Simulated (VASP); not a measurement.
# Al3GaN4 (Cmmm) in VASP: notebook, part 2 of 2

VASP 6.6.1.

**4. Single point, PBE**

Contents of INCAR:

```
PREC = Accurate
ENCUT = 520
EDIFF = 1E-6
ISMEAR = 0
SIGMA = 0.02
LREAL = False
LASPH = True
NELM = 100
ALGO = Normal
ISIF = 2
LWAVE = False
LCHARG = True
GGA = PE
LELF = True
LVHAR = True
NBANDS = 31
```

Contents of KPOINTS:

```
regular mesh
0
Gamma
  6 6 8
```

Contents of POSCAR:

```
Al3GaN4
1.0
    2.9155567435     -4.1226523530      0.0000000000
    2.9155567435      4.1226523530      0.0000000000
    0.0000000000      0.0000000000      2.9153484584
Al Ga N
3 1 4
Direct
    0.0000000000      0.0000000000      0.0000000000
    0.0000000000      0.5000000000      0.5000000000
    0.5000000000      0.0000000000      0.5000000000
    0.5000000000      0.5000000000      0.0000000000
    0.7536510857      0.2463489143      0.0000000000
    0.2463489143      0.7536510857      0.0000000000
    0.7574888669      0.7574888669      0.5000000000
    0.2425111331      0.2425111331      0.5000000000
```

Potentials or basis: VASP PAW PBE potentials, release 64 (Al, Ga_d, N).

Started as:

```console
> cat potpaw_PBE.64/Al/POTCAR potpaw_PBE.64/Ga_d/POTCAR potpaw_PBE.64/N/POTCAR > POTCAR
> mpirun -np 1 vasp_std > vasp.out
```

OUTCAR:

```text
PREC = Accurate
   ENCUT = 520
   EDIFF = 1E-6
   ISMEAR = 0
   LREAL = False
   LASPH = True
   NELM = 100
   ISIF = 2
   GGA = PE

 ion  position               nearest neighbor table
   1  0.000  0.000  0.000-   7 2.03   8 2.03   7 2.03   8 2.03   5 2.03   6 2.03   2 2.92   3 2.92
                             2 2.92   3 2.92   2 2.92   2 2.92   3 2.92   3 2.92   4 2.92   4 2.92
   2  0.000  0.500  0.500-   5 2.06   6 2.06   5 2.06   6 2.06   7 2.06   8 2.06   1 2.92   4 2.92
                             1 2.92   4 2.92   1 2.92   1 2.92   4 2.92   4 2.92   3 2.92   3 2.92
   3  0.500  0.000  0.500-   5 2.06   6 2.06   5 2.06   6 2.06   7 2.06   8 2.06   1 2.92   4 2.92
                             1 2.92   4 2.92   4 2.92   4 2.92   1 2.92   1 2.92   2 2.92   2 2.92
   4  0.500  0.500  0.000-   5 2.09   6 2.09   7 2.09   8 2.09   7 2.09   8 2.09   2 2.92   3 2.92
                             2 2.92   3 2.92   3 2.92   3 2.92   2 2.92   2 2.92   1 2.92   1 2.92
   5  0.754  0.246  0.000-   1 2.03   2 2.06   3 2.06   2 2.06   3 2.06   4 2.09
   6  0.246  0.754  0.000-   1 2.03   2 2.06   3 2.06   2 2.06   3 2.06   4 2.09
   7  0.757  0.757  0.500-   1 2.03   1 2.03   3 2.06   2 2.06   4 2.09   4 2.09
   8  0.243  0.243  0.500-   1 2.03   1 2.03   3 2.06   2 2.06   4 2.09   4 2.09

  LATTYP: Found a base centered orthorhombic cell.
 ALAT       =     5.8311134870
 B/A-ratio  =     1.4140189047
 C/A-ratio  =     0.4999642804

  Lattice vectors:

 A1 = (   2.9155567435,  -4.1226523530,   0.0000000000)
 A2 = (   2.9155567435,   4.1226523530,   0.0000000000)
 A3 = (   0.0000000000,   0.0000000000,   2.9153484584)

Analysis of symmetry for initial positions (statically):
=====================================================================
 Subroutine PRICEL returns:
 Original cell was already a primitive cell.

 Routine SETGRP: Setting up the symmetry group for a
 base centered orthorhombic supercell.

 Subroutine GETGRP returns: Found  8 space group operations
 (whereof  8 operations were pure point group operations)
 out of a pool of  8 trial point group operations.

The static configuration has the point symmetry D_2h.

[... 152 lines left out ...]
   IVDW    =     0    specifies the selected vdW correction
   LEPSILON=     F    determine dielectric tensor
   LRPA    =     F    only Hartree local field effects (RPA)
 non-spin polarized calculation
 Gauss-broadening in eV      SIGMA  =   0.02
  energy-cutoff  :      520.00
  volume of cell :       70.08
 maximum number of plane-waves:      1922
 NGX is ok and might be reduce to    40
   NGX = 19   NGY = 19   NGZ = 11

 number of electron      42.0000012 magnetization

 Free energy of the ion-electron system (eV)
  ---------------------------------------------------
  ext. energy  EPLUGINS =         0.00000000
  ---------------------------------------------------
  free energy    TOTEN  =       -54.63959197 eV

  energy without entropy =      -54.63959197  energy(sigma->0) =      -54.63959197

 E-fermi :   9.1332     XC(G=0): -12.3895

 val. band max:        9.0305469354   @ k =   0.1667   0.1667   0.0000
 cond. band min:      11.5551861796   @ k =   0.5000   0.5000   0.5000
 fundamental gap:      2.5246392442
 Fermi energy:         9.1332157313

 k-point     1 :       0.0000    0.0000    0.0000
  band No.  band energies     occupation
      1      -8.1626      2.00000
      2      -5.6285      2.00000
      3      -5.0263      2.00000
      4      -5.0079      2.00000
      5      -4.8023      2.00000
      6      -4.7293      2.00000
[... 805 lines left out ...]
     30      18.8216      0.00000
     31      19.1901      0.00000

 [... further k-points ...]

------------------------ aborting loop because EDIFF is reached ----------------------------------------

  FORCE on cell =-STRESS in cart. coord.  units (eV):
  Direction    XX          YY          ZZ          XY          YZ          ZX
  --------------------------------------------------------------------------------------
  -------------------------------------------------------------------------------------
  Total        0.0208724      0.0289504     -0.0030072      0.0000000      0.0000000      0.0000000
  in kB        0.4771595      0.6618300     -0.0687471      0.0000000      0.0000000      0.0000000
  external PRESSURE =       0.3567474 kB  Pullay stress =       0.0000000 kB

 VOLUME and BASIS-vectors are now :
 -----------------------------------------------------------------------------
  energy-cutoff  :      520.00
  volume of cell :       70.08
      direct lattice vectors                 reciprocal lattice vectors
     2.915556743 -4.122652353  0.000000000     0.171493833 -0.121281146  0.000000000
     2.915556743  4.122652353  0.000000000     0.171493833  0.121281146  0.000000000
     0.000000000  0.000000000  2.915348458     0.000000000  0.000000000  0.343012170

 POSITION                                       TOTAL-FORCE (eV/Angst)
 -----------------------------------------------------------------------------------
      0.00000      0.00000      0.00000        -0.000000     -0.000000      0.000000
      1.45778      2.06133      1.45767        -0.000000     -0.000000      0.000000
      1.45778     -2.06133      1.45767        -0.000000     -0.000000      0.000000
      2.91556      0.00000      0.00000        -0.000000     -0.000000      0.000000
      2.91556     -2.09143      0.00000        -0.000000     -0.028738      0.000000
      2.91556      2.09143      0.00000        -0.000000      0.028738     -0.000000
      4.41700      0.00000      1.45767         0.037394     -0.000000      0.000000
      1.41411      0.00000      1.45767        -0.037394     -0.000000      0.000000
 -----------------------------------------------------------------------------------
    total drift:                               -0.000000      0.000000     -0.000000

  FREE ENERGIE OF THE ION-ELECTRON SYSTEM (eV)
  ---------------------------------------------------
  free  energy   TOTEN  =       -54.6395919683 eV

  energy  without entropy=      -54.6395919683  energy(sigma->0) =      -54.63959197
```

It took 53 s on 1 thread of Intel Xeon 6975P-C (Granite Rapids), shared host; peak memory 0.26 GiB.

What came out:

```yaml
Free_energy: -54.6396 eV
Pressure: 0.0 GPa
Largest_force: 0.037 eV/Å
Band_gap_on_the_k_mesh: 2.52 eV (least direct gap 2.95 eV)
```

Forces on the atoms (eV/Å):
```
Al   0.000  0.000  0.000
Al   0.000  0.000  0.000
Al   0.000  0.000  0.000
Ga   0.000  0.000  0.000
N    0.000 -0.029  0.000
N    0.000  0.029  0.000
N    0.037  0.000  0.000
N   -0.037  0.000  0.000
```

Levels at points of the mesh, in eV from the valence-band top:
```csv
k point,band 18,band 19,band 20,band 21,band 22,band 23,band 24,band 25
"(0.00, 0.00, 0.00)",-0.46,-0.04,-0.04,-0.04,3.06,4.67,5.65,5.68
"(0.50, 0.00, 0.00)",-0.61,-0.61,-0.20,-0.16,5.23,6.12,6.23,6.46
"(0.50, 0.50, 0.00)",-1.46,-1.42,-1.03,-0.57,5.71,7.02,7.49,7.72
"(0.00, 0.00, 0.50)",-3.76,-3.61,-1.05,-0.48,5.94,7.49,7.53,7.97
"(0.50, 0.00, 0.50)",-1.98,-1.87,-1.84,-1.58,4.58,6.09,6.10,6.55
"(0.50, 0.50, 0.50)",-0.95,-0.93,-0.43,-0.43,2.52,4.07,5.58,5.70
```

A k mesh can miss the band edges.

**5. Relaxation of cell and atoms, PBE**

This run uses another cell than the first one, of 13.32 Å³/atom.

Contents of INCAR:

```
PREC     = Accurate       # precision mode
ENCUT    = 600            # plane-wave cutoff, eV
EDIFF    = 1E-7           # SCF threshold, eV
ISMEAR   = 0              # smearing method
SIGMA    = 0.1            # smearing width, eV
LREAL    = False          # projectors in reciprocal space
LASPH    = True           # aspherical terms in the spheres
NELM     = 100            # most SCF steps
ALGO     = Normal         # electronic algorithm
ISIF     = 3              # what is computed and relaxed
LWAVE    = False          # write WAVECAR
LCHARG   = False          # write CHGCAR
GGA      = PE             # functional
IBRION   = 2              # ionic algorithm
NSW      = 90             # ionic steps
EDIFFG   = -0.04          # ionic threshold
```

Contents of KPOINTS:

```
regular mesh
0
Gamma
  4 4 6
```

Contents of POSCAR:

```
Al3GaN4
1.0
    3.3522266300     -4.7407643700      0.0000000000
    3.3522266300      4.7407643700      0.0000000000
    0.0000000000      0.0000000000      3.3522266300
Al Ga N
3 1 4
Direct
    0.0000000000      0.0000000000      0.0000000000
    0.0000000000      0.5000000000      0.5000000000
    0.5000000000      0.0000000000      0.5000000000
    0.5000000000      0.5000000000      0.0000000000
    0.7500000000      0.2500000000      0.0000000000
    0.2500000000      0.7500000000      0.0000000000
    0.7500000000      0.7500000000      0.5000000000
    0.2500000000      0.2500000000      0.5000000000
```

Started as:

```console
> cat potpaw_PBE.64/Al/POTCAR potpaw_PBE.64/Ga_d/POTCAR potpaw_PBE.64/N/POTCAR > POTCAR
> mpirun -np 1 vasp_std > vasp.out
```

Wall time 4.2 min (1 thread of Intel Xeon 6975P-C (Granite Rapids), shared host); peak memory 0.31 GiB.

The run converged. Its results:

```
Free energy                           : -54.6913 eV
Relaxed volume                        : 8.76 Å³/atom
Relaxed cell                          : a = 5.050 Å, b = 5.050 Å, c = 2.916 Å, α = 90.00°, β = 90.00°, γ = 109.46°
Space group after relaxing (to 0.1 Å) : Cmmm (No. 65)
Energy gained by relaxing             : 856.7 meV/atom
Ionic steps                           : 8
Pressure after relaxing               : 0.0 GPa
Largest force after relaxing          : 0.011 eV/Å
Band gap on the k mesh                : 2.52 eV (least direct gap 2.95 eV)
```

Forces on the atoms (eV/Å):
```
Al   0.000  0.000  0.000
Al   0.000  0.000  0.000
Al   0.000  0.000  0.000
Ga   0.000  0.000  0.000
N    0.000  0.001  0.000
N    0.000 -0.001  0.000
N    0.011  0.000  0.000
N   -0.011  0.000  0.000
```

The path:
```
step  energy change (eV)  largest force (eV/Å)  pressure (GPa)  volume (Å³)
   1              0.0000                0.5292          -40.53       106.55
   2             -6.0852                0.7890           34.99        62.58
   3             -6.8233                0.7197            0.13        70.11
   4             -6.8193                0.7249            2.35        69.48
   5             -6.8453                0.2006            2.55        69.38
   6             -6.8480                0.0198            2.46        69.41
   7             -6.8501                0.0049           -1.85        70.64
   8             -6.8533                0.0110           -0.01        70.10
```

Final structure:
```
Al Ga N
1.0
     2.91574   -4.12263    0.00000
     2.91574    4.12263    0.00000
     0.00000    0.00000    2.91576
Al Ga N
3 1 4
Direct
  0.00000 0.00000 0.00000
  0.00000 0.50000 0.50000
  0.50000 0.00000 0.50000
  0.50000 0.50000 0.00000
  0.75385 0.24615 0.00000
  0.24615 0.75385 0.00000
  0.75759 0.75759 0.50000
  0.24241 0.24241 0.50000
```

Levels at points of the mesh, in eV from the valence-band top:
| k point | band 18 | band 19 | band 20 | band 21 | band 22 | band 23 | band 24 | band 25 |
| --- | --- | --- | --- | --- | --- | --- | --- | --- |
| (0.00, 0.00, 0.00) | -0.46 | -0.04 | -0.04 | -0.04 | 3.06 | 4.67 | 5.65 | 5.68 |
| (0.50, 0.00, 0.00) | -0.61 | -0.61 | -0.20 | -0.16 | 5.22 | 6.11 | 6.23 | 6.46 |
| (0.50, 0.50, 0.00) | -1.46 | -1.42 | -1.03 | -0.57 | 5.70 | 7.02 | 7.49 | 7.72 |
| (0.00, 0.00, 0.50) | -3.76 | -3.61 | -1.05 | -0.48 | 5.93 | 7.49 | 7.52 | 7.96 |
| (0.50, 0.00, 0.50) | -1.97 | -1.87 | -1.84 | -1.58 | 4.57 | 6.09 | 6.10 | 6.55 |
| (0.50, 0.50, 0.50) | -0.95 | -0.93 | -0.43 | -0.43 | 2.52 | 4.07 | 5.58 | 5.70 |

Caveat: the volume moved by over 15 % at a fixed basis, so the end points are rough.

**6. Single point, PBE, collinear spin, ferromagnetic start**

This run uses another cell than the first one, of 13.32 Å³/atom.

Contents of INCAR:

```
SYSTEM = Al3GaN4
  ALGO = Normal
  EDIFF = 1E-6
  ENCUT = 520
  GGA = PE
  ISIF = 2
  ISMEAR = 0
  ISPIN = 2
  LASPH = .TRUE.
  LCHARG = .FALSE.
  LORBIT = 11
  LREAL = .FALSE.
  LWAVE = .FALSE.
  MAGMOM = 0 0 0 0 1 1 1 1
  NBANDS = 35
  NELM = 150
  PREC = Accurate
  SIGMA = 0.1
```

Contents of KPOINTS:

```
k-points
0
G
  4 4 6
  0 0 0
```

POSCAR is that of step 5.

Potentials or basis: VASP PAW PBE potentials, release 64 (Al, Ga_d, N).

Started as:

```console
> cat potpaw_PBE.64/Al/POTCAR potpaw_PBE.64/Ga_d/POTCAR potpaw_PBE.64/N/POTCAR > POTCAR
> mpirun -np 1 vasp_std > vasp.out
```

It took 91 s on 1 thread of Intel Xeon 6975P-C (Granite Rapids), shared host; peak memory 0.38 GiB.

The run converged. Its results:

```yaml
Free_energy: -47.8316 eV
Pressure: -40.4 GPa
Largest_force: 0.530 eV/Å
Band_gap_on_the_k_mesh: zero (filled and empty bands overlap)
Net_moment: 0.00 μB per cell
Valence_electrons_inside_the_program's_atomic_spheres: Al 0.55, 0.54 (each value once); Ga 11.25; N 3.53
```

Forces in eV/Å, atoms in the order of the input:
```
Al   0.000  0.000  0.000
Al   0.000  0.000  0.000
Al   0.000  0.000  0.000
Ga   0.000  0.000  0.000
N    0.000 -0.386  0.000
N    0.000  0.386  0.000
N    0.530  0.000  0.000
N   -0.530  0.000  0.000
```

Stress tensor (GPa, compression positive):
```
-40.43   0.00   0.00
  0.00 -40.50   0.00
  0.00   0.00 -40.33
```

Levels at points of the mesh, in eV from the Fermi level:
Spin up:
| k point | band 17 | band 18 | band 19 | band 20 | band 21 | band 22 | band 23 | band 24 | band 25 | band 26 |
| --- | --- | --- | --- | --- | --- | --- | --- | --- | --- | --- |
| (0.00, 0.00, 0.00) | -0.29 | -0.28 | -0.26 | -0.09 | -0.09 | -0.09 | 0.56 | 3.49 | 3.49 | 6.05 |
| (0.50, 0.00, 0.00) | -1.15 | -0.33 | -0.33 | -0.18 | -0.18 | 2.38 | 2.93 | 3.11 | 3.25 | 6.43 |
| (0.50, 0.50, 0.00) | -1.06 | -1.03 | -1.02 | -0.58 | -0.34 | 2.63 | 3.20 | 4.93 | 5.15 | 5.20 |
| (0.00, 0.00, 0.50) | -3.06 | -2.55 | -2.44 | -0.58 | -0.33 | 3.12 | 3.88 | 5.04 | 5.15 | 5.21 |
| (0.50, 0.00, 0.50) | -2.30 | -1.27 | -1.25 | -1.19 | -1.08 | 2.13 | 3.24 | 3.26 | 3.33 | 6.42 |
| (0.50, 0.50, 0.50) | -1.81 | -0.51 | -0.50 | -0.28 | -0.27 | -0.18 | 0.83 | 3.49 | 3.49 | 6.07 |
Spin down:
| k point | band 18 | band 19 | band 20 | band 21 | band 22 | band 23 | band 24 | band 25 |
| --- | --- | --- | --- | --- | --- | --- | --- | --- |
| (0.00, 0.00, 0.00) | -0.28 | -0.26 | -0.09 | -0.09 | -0.09 | 0.56 | 3.49 | 3.49 |
| (0.50, 0.00, 0.00) | -0.33 | -0.33 | -0.18 | -0.18 | 2.38 | 2.93 | 3.11 | 3.25 |
| (0.50, 0.50, 0.00) | -1.03 | -1.02 | -0.58 | -0.34 | 2.63 | 3.20 | 4.92 | 5.15 |
| (0.00, 0.00, 0.50) | -2.55 | -2.44 | -0.58 | -0.33 | 3.12 | 3.88 | 5.04 | 5.15 |
| (0.50, 0.00, 0.50) | -1.27 | -1.25 | -1.19 | -1.08 | 2.13 | 3.24 | 3.26 | 3.33 |
| (0.50, 0.50, 0.50) | -0.51 | -0.50 | -0.28 | -0.27 | -0.18 | 0.83 | 3.49 | 3.49 |

Caveat: the cell stands under tension; semilocal functionals underestimate gaps, so a narrow gap can read as zero.

**7. The runs side by side**

| task | spin | cell | k mesh | cutoff (eV) | smearing | gap on the mesh (eV) | pressure (GPa) | largest force (eV/Å) |
| --- | --- | --- | --- | --- | --- | --- | --- | --- |
| single point | off | a = 5.049, b = 5.049, c = 2.915 Å, angles 90.0, 90.0, 109.5°, 8 atoms, atomic positions A | 4 × 4 × 6 | 520 | gaussian 0.1 eV | 2.52 | 0.0 | 0.04 |
| single point | off | a = 5.806, b = 5.806, c = 3.352 Å, angles 90.0, 90.0, 109.5°, 8 atoms, atomic positions B | 4 × 4 × 6 | 520 | gaussian 0.1 eV | none | -40.4 | 0.53 |
| single point | off | a = 5.049, b = 5.049, c = 2.915 Å, angles 90.0, 90.0, 109.5°, 8 atoms, atomic positions A | 6 × 6 × 8 | 520 | gaussian 0.02 eV | 2.52 | 0.0 | 0.04 |
| relaxation of cell and atoms | off | relaxed from a = 5.806, b = 5.806, c = 3.352 Å, angles 90.0, 90.0, 109.5°, 8 atoms, atomic positions B | 4 × 4 × 6 | 600 | gaussian 0.1 eV | 2.52 | 0.0 | 0.01 |
| single point | collinear, ferromagnetic start | a = 5.806, b = 5.806, c = 3.352 Å, angles 90.0, 90.0, 109.5°, 8 atoms, atomic positions B | 4 × 4 × 6 | 520 | gaussian 0.1 eV | none | -40.4 | 0.53 |

Alike in all rows: level PBE; potentials or basis VASP PAW PBE potentials, release 64 (Al, Ga_d, N).

Caveats: the cell stands under tension (at least some runs); semilocal functionals underestimate gaps, so a narrow gap can read as zero (at least some runs); the volume moved by over 15 % at a fixed basis, so the end points are rough (at least some runs).

Absolute energies hang on the potentials; compare differences alone.
